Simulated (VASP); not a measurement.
# KCl (P6_3/mmc) in VASP: relaxation of cell and atoms with r2SCAN

Aim: the relaxation of cell and atoms of KCl with r2SCAN.

All numbers are computed with VASP 6.6.1; they aren't measurements. Logs are shortened: lines on timing, memory, paths and dates and some standing lists are left out, and cuts for length are marked.

### 1 The cell of the first run

The structure is hexagonal, space group P6_3/mmc (No. 194). Conventional cell: a = 5.392 Å, b = 5.392 Å, c = 6.321 Å, α = 90.00°, β = 90.00°, γ = 120.00°. Within 4.1 Å of K (site symmetry -6m2) lie 5 Cl at 3.11 to 3.16 Å. Cl (site symmetry -6m2) has 5 K at 3.11 to 3.16 Å within 4.1 Å.

### 2 Relaxation of cell and atoms, r2SCAN

POSCAR

```
KCl
1.0
    5.3918696825      0.0000000000      0.0000000000
   -2.6959348412      4.6694961189      0.0000000000
    0.0000000000      0.0000000000      6.3213220657
K Cl
2 2
Direct
    0.3333333333      0.6666666667     -0.0624984490
    0.6666666667      0.3333333333      0.4375015510
    0.3333333333      0.6666666667      0.4374984490
    0.6666666667      0.3333333333      0.9374984490
```

INCAR.step1

```
SYSTEM = KCl
PREC = Accurate
ENCUT = 600
ISMEAR = -1
SIGMA = 0.02
LREAL = .False.
LASPH = .True.
NELM = 60
GGA = PE
ALGO = Normal
EDIFF = 1E-4
LWAVE = .True.
LCHARG = .False.
```

INCAR.step2

```
SYSTEM = KCl
PREC = Accurate
ENCUT = 600
EDIFF = 1E-7
ISMEAR = -1
SIGMA = 0.02
LREAL = .False.
LASPH = .True.
NELM = 60
ALGO = Normal
ISIF = 3
LWAVE = .False.
LCHARG = .False.
METAGGA = R2SCAN
LMIXTAU = .True.
IBRION = 2
NSW = 80
EDIFFG = -0.005
ISTART = 1
```

KPOINTS

```
Automatic mesh
0
Gamma
  6 6 4
  0 0 0
```

Potentials or basis: VASP PAW PBE potentials, release 64 (K_sv, Cl).

The run is started by

```sh
cat potpaw_PBE.64/K_sv/POTCAR potpaw_PBE.64/Cl/POTCAR > POTCAR
cp INCAR.step1 INCAR
mpirun -np 1 vasp_std > vasp.out
cp INCAR.step2 INCAR
mpirun -np 1 vasp_std > vasp.out
```

OUTCAR:

```text
SYSTEM = KCl
   PREC = Accurate
   ENCUT = 600
   EDIFF = 1E-7
   ISMEAR = -1
   LREAL = .False.
   LASPH = .True.
   NELM = 60
   ISIF = 3
   METAGGA = R2SCAN
   IBRION = 2
   NSW = 80
   EDIFFG = -0.005
   ISTART = 1

 ion  position               nearest neighbor table
   1  0.333  0.667  0.938-   4 3.11   4 3.11   4 3.11   3 3.16   3 3.16
   2  0.667  0.333  0.438-   3 3.11   3 3.11   3 3.11   4 3.16   4 3.16
   3  0.333  0.667  0.437-   2 3.11   2 3.11   2 3.11   1 3.16   1 3.16
   4  0.667  0.333  0.937-   1 3.11   1 3.11   1 3.11   2 3.16   2 3.16

  LATTYP: Found a hexagonal cell.
 ALAT       =     5.3918696825
 C/A-ratio  =     1.1723803500

  Lattice vectors:

 A1 = (   5.3918696825,   0.0000000000,   0.0000000000)
 A2 = (  -2.6959348412,   4.6694961189,   0.0000000000)
 A3 = (   0.0000000000,   0.0000000000,   6.3213220657)

Analysis of symmetry for initial positions (statically):
=====================================================================
 Subroutine PRICEL returns:
 Original cell was already a primitive cell.

 Routine SETGRP: Setting up the symmetry group for a
 hexagonal supercell.

 Subroutine GETGRP returns: Found 24 space group operations
 (whereof  6 operations were pure point group operations)
 out of a pool of 24 trial point group operations.

The static configuration has the point symmetry C_3v.
 The point group associated with its full space group is D_6h.

Analysis of symmetry for dynamics (positions and initial velocities):
=====================================================================
 Subroutine PRICEL returns:
 Original cell was already a primitive cell.

 Routine SETGRP: Setting up the symmetry group for a
 hexagonal supercell.

 Subroutine GETGRP returns: Found 24 space group operations
 (whereof  6 operations were pure point group operations)
 out of a pool of 24 trial point group operations.

The dynamic configuration has the point symmetry C_3v.
 The point group associated with its full space group is D_6h.

 Subroutine INISYM returns: Found 24 space group operations
 (whereof  6 operations are pure point group operations),
 and found     1 'primitive' translations

----------------------------------------------------------------------------------------

                                     Primitive cell

  volume of cell :     159.1539

  direct lattice vectors                    reciprocal lattice vectors
     5.391869683  0.000000000  0.000000000     0.185464423  0.107077935  0.000000000
    -2.695934841  4.669496119  0.000000000     0.000000000  0.214155869  0.000000000
     0.000000000  0.000000000  6.321322066     0.000000000  0.000000000  0.158194756

  length of vectors
     5.391869683  5.391869682  6.321322066     0.214155869  0.214155869  0.158194756

  position of ions in fractional coordinates (direct lattice)
     0.333333333  0.666666667  0.937501551
     0.666666667  0.333333333  0.437501551
     0.333333333  0.666666667  0.437498449
     0.666666667  0.333333333  0.937498449

  ion indices of the primitive-cell ions
   primitive index   ion index
                 1           1
                 2           2
                 3           3
                 4           4

----------------------------------------------------------------------------------------

 KPOINTS: Automatic mesh

Automatic generation of k-mesh.
 Grid dimensions read from file:
 generate k-points for:    6    6    4

 Generating k-lattice:

  Cartesian coordinates                     Fractional coordinates (reciprocal lattice)
     0.030910737  0.017846322  0.000000000     0.166666667 -0.000000000  0.000000000
     0.000000000  0.035692645  0.000000000     0.000000000  0.166666667  0.000000000
     0.000000000  0.000000000  0.039548689     0.000000000  0.000000000  0.250000000

  Length of vectors
     0.035692645  0.035692645  0.039548689

  Shift w.r.t. Gamma in fractional coordinates (k-lattice)
     0.000000000  0.000000000  0.000000000

 Subroutine IBZKPT returns following result:
 ===========================================

 Found     21 irreducible k-points:

 Following reciprocal coordinates:
            Coordinates               Weight
  0.000000  0.000000  0.000000      1.000000
  0.166667  0.000000  0.000000      6.000000
  0.333333  0.000000  0.000000      6.000000
  0.500000  0.000000  0.000000      3.000000
  0.166667  0.166667  0.000000      6.000000
  0.333333  0.166667  0.000000     12.000000
[... 13 lines left out ...]
  0.333333  0.166667  0.500000     12.000000
  0.333333  0.333333  0.500000      2.000000
   k-points           NKPTS =     21   k-points in BZ     NKDIM =     21   number of bands    NBANDS=     20
   number of dos      NEDOS =    301   number of ions     NIONS =      4
   total plane-waves  NPLWV = 124416
   dimension x,y,z NGX =    48 NGY =   48 NGZ =   54
   dimension x,y,z NGXF=    96 NGYF=   96 NGZF=  108
   ions per type =               2   2
   NGX,Y,Z   is equivalent  to a cutoff of  14.80, 14.80, 14.20 a.u.
   NGXF,Y,Z  is equivalent  to a cutoff of  29.60, 29.60, 28.40 a.u.
 SYSTEM =  KCl
   PREC   = accura    normal or accurate (medium, high low for compatibility)
   ISTART =      1    job   : 0-new  1-cont  2-samecut
   ICHARG =      0    charge: 1-file 2-atom 10-const
   ISPIN  =      1    spin polarized calculation?
   LNONCOLLINEAR =      F non collinear calculations
   LSORBIT =      F    spin-orbit coupling
   LASPH  =      T    aspherical Exc in radial PAW
   ENCUT  =  600.0 eV  44.10 Ry    6.64 a.u.  10.77 10.77 12.63*2*pi/ulx,y,z
   NELM   =     60;   NELMIN=  2; NELMDL=  0     # of ELM steps
   EDIFF  = 0.1E-06   stopping-criterion for ELM
   LREAL  =      F    real-space projection
   EDIFFG = -.5E-02   stopping-criterion for IOM
   NSW    =     80    number of steps for IOM
   IBRION =      2    ionic relax: 0-MD 1-quasi-New 2-CG
   NFREE  =      1    steps in history (QN), initial steepest desc. (CG)
   ISIF   =      3    stress and relaxation
   ISYM   =      2    0-nonsym 1-usesym 2-fastsym
   POTIM  = 0.5000    time-step for ionic-motion
   TEBEG  =    0.0;   TEEND  =   0.0 temperature during run
   PSTRESS=    0.0 pullay stress
   NELECT =      32.0000    total number of electrons
   NUPDOWN=      -1.0000    fix difference up-down
   EMIN   =  10.00;   EMAX   =-10.00  energy-range for DOS
   EFERMI =   0.00;   METHOD = LEGACY
   ISMEAR =    -1;   SIGMA  =   0.02  broadening in eV -4-tet -1-fermi 0-gaus
   EFERMI_NEDOS =   21; number of points for ismear=-14 and -15
   IALGO  =     38    algorithm
   IMIX   =      4    mixing-type and parameters
     AMIX     =   0.40;   BMIX     =  1.00
     AMIX_MAG =   1.60;   BMIX_MAG =  1.00
  volume/ion in A,a.u.               =      39.79       268.51
  Fermi-wavevector in a.u.,A,eV,Ry     =   0.959075  1.812388 12.514966  0.919824
  Thomas-Fermi vector in A             =   2.088238
   LORBIT       =      0    0 simple, 1 ext, 2 COOP (PROOUT), +10 PAW based schemes
   METAGGA = R2SCAN    functional components
   LHFCALC =     F    Hartree Fock is set to
   AEXX    =    0.0000 exact exchange contribution
   IVDW    =     0    specifies the selected vdW correction
   LEPSILON=     F    determine dielectric tensor
   LRPA    =     F    only Hartree local field effects (RPA)
 conjugate gradient relaxation of ions
 non-spin polarized calculation
  energy-cutoff  :      600.00
  volume of cell :      159.15
 maximum number of plane-waves:      5341
 NGX is ok and might be reduce to    48

--------------------------------------- Ionic step        1  -------------------------------------------

 number of electron      31.9999998 magnetization

 Free energy of the ion-electron system (eV)
  ---------------------------------------------------
  ext. energy  EPLUGINS =         0.00000000
  ---------------------------------------------------
  free energy    TOTEN  =       -32.74222156 eV

  energy without entropy =      -32.74222156  energy(sigma->0) =      -32.74222156

------------------------ aborting loop because EDIFF is reached ----------------------------------------

  FORCE on cell =-STRESS in cart. coord.  units (eV):
  Direction    XX          YY          ZZ          XY          YZ          ZX
  --------------------------------------------------------------------------------------
  -------------------------------------------------------------------------------------
  Total       -0.3339022     -0.3339022     -0.5340596     -0.0000000      0.0000000     -0.0000000
  in kB       -3.3613405     -3.3613405     -5.3762938     -0.0000000      0.0000000     -0.0000000
  external PRESSURE =      -4.0329916 kB  Pullay stress =       0.0000000 kB

 VOLUME and BASIS-vectors are now :
 -----------------------------------------------------------------------------
  energy-cutoff  :      600.00
  volume of cell :      159.15
      direct lattice vectors                 reciprocal lattice vectors
     5.391869683  0.000000000  0.000000000     0.185464423  0.107077935  0.000000000
    -2.695934841  4.669496119  0.000000000     0.000000000  0.214155869  0.000000000
     0.000000000  0.000000000  6.321322066     0.000000000  0.000000000  0.158194756
[... 77 lines left out ...]
 POSITION                                       TOTAL-FORCE (eV/Angst)
 -----------------------------------------------------------------------------------
     -0.00000      3.08800      5.85015        -0.000000      0.000000      0.000000
      2.67429      1.54400      2.73007         0.000000     -0.000000      0.000000
     -0.00000      3.08800      2.73005        -0.000000     -0.000000     -0.000000
      2.67429      1.54400      5.85013         0.000000      0.000000      0.000000
 -----------------------------------------------------------------------------------
    total drift:                               -0.000000      0.000000      0.037571

  FREE ENERGIE OF THE ION-ELECTRON SYSTEM (eV)
  ---------------------------------------------------
  free  energy   TOTEN  =       -32.7483044235 eV

  energy  without entropy=      -32.7483044235  energy(sigma->0) =      -32.74830442

--------------------------------------- Ionic step        4  -------------------------------------------

 number of electron      31.9999999 magnetization

 Free energy of the ion-electron system (eV)
  ---------------------------------------------------
  ext. energy  EPLUGINS =         0.00000000
  ---------------------------------------------------
  free energy    TOTEN  =       -32.74830666 eV

  energy without entropy =      -32.74830666  energy(sigma->0) =      -32.74830666

 E-fermi :  -2.5585     XC(G=0):  -6.8186

 val. band max:       -3.0445811493   @ k =   0.0000   0.0000   0.0000
 cond. band min:       2.3058808116   @ k =   0.0000   0.0000   0.0000
 fundamental gap:      5.3504619609
 Fermi energy:        -2.5584503061

 k-point     1 :       0.0000    0.0000    0.0000
  band No.  band energies     occupation
      1     -31.4764      2.00000
      2     -31.4644      2.00000
      3     -15.6561      2.00000
      4     -15.5701      2.00000
      5     -14.2768      2.00000
      6     -14.2439      2.00000
[... 12 lines left out ...]
     19       5.8206      0.00000
     20       5.8206      0.00000
[... 480 lines left out ...]
 POSITION                                       TOTAL-FORCE (eV/Angst)
 -----------------------------------------------------------------------------------
     -0.00000      3.08850      5.85167        -0.000000      0.000000      0.000000
      2.67472      1.54425      2.73078         0.000000     -0.000000      0.000000
     -0.00000      3.08850      2.73077        -0.000000     -0.000000      0.000000
      2.67472      1.54425      5.85165         0.000000      0.000000     -0.000000
 -----------------------------------------------------------------------------------
    total drift:                               -0.000000      0.000000      0.037584

  FREE ENERGIE OF THE ION-ELECTRON SYSTEM (eV)
  ---------------------------------------------------
  free  energy   TOTEN  =       -32.7483066644 eV

  energy  without entropy=      -32.7483066644  energy(sigma->0) =      -32.74830666

 reached required accuracy - stopping structural energy minimisation
```

It took 11 min on 1 thread of Intel Xeon 6975P-C (Granite Rapids), shared host; peak memory 0.43 GiB.

What came out:

```
Free energy                           : -32.7483 eV
Relaxed volume                        : 38.67 Å³/atom
Relaxed cell                          : a = 5.349 Å, b = 5.349 Å, c = 6.242 Å, α = 90.00°, β = 90.00°, γ = 120.00°
Space group after relaxing (to 0.1 Å) : P6_3/mmc (No. 194)
Energy gained by relaxing             : 1.5 meV/atom
Ionic steps                           : 4
Pressure after relaxing               : 0.0 GPa
Band gap on the k mesh                : 5.35 eV
```

Step by step:
```tsv
step	energy change (eV)	largest force (eV/Å)	pressure (GPa)	volume (Å³)
1	0.0000	0.0000	-0.40	159.15
2	-0.0046	0.0000	-0.20	156.86
3	-0.0061	0.0000	0.01	154.60
4	-0.0061	0.0000	0.00	154.69
```

Final structure:
```yaml
crystal:
  lattice:
    - [5.34945, 0.00000, 0.00000]
    - [-2.67472, 4.63276, 0.00000]
    - [0.00000, 0.00000, 6.24177]
  atoms:
    - { symbol: K, position: [0.33333, 0.66667, 0.93750] }
    - { symbol: K, position: [0.66667, 0.33333, 0.43750] }
    - { symbol: Cl, position: [0.33333, 0.66667, 0.43750] }
    - { symbol: Cl, position: [0.66667, 0.33333, 0.93750] }
```

Levels at points of the mesh, in eV from the valence-band top:
```tsv
k point	band 13	band 14	band 15	band 16	band 17	band 18	band 19	band 20
(0.00, 0.00, 0.00)	-0.43	-0.28	-0.28	0.00	5.35	8.84	8.87	8.87
(0.50, 0.00, 0.00)	-0.40	-0.38	-0.20	-0.14	6.93	7.85	8.08	8.18
(0.00, 0.00, 0.50)	-0.37	-0.37	-0.37	-0.37	6.63	6.63	10.15	10.15
(0.50, 0.00, 0.50)	-0.30	-0.30	-0.27	-0.27	7.39	7.39	9.39	9.39
```

Caveat: the structure was generated, so it needn't be the stable form of KCl; the PAW data sets were made with another functional, which shifts forces and pressure a little. A k mesh can miss the band edges.
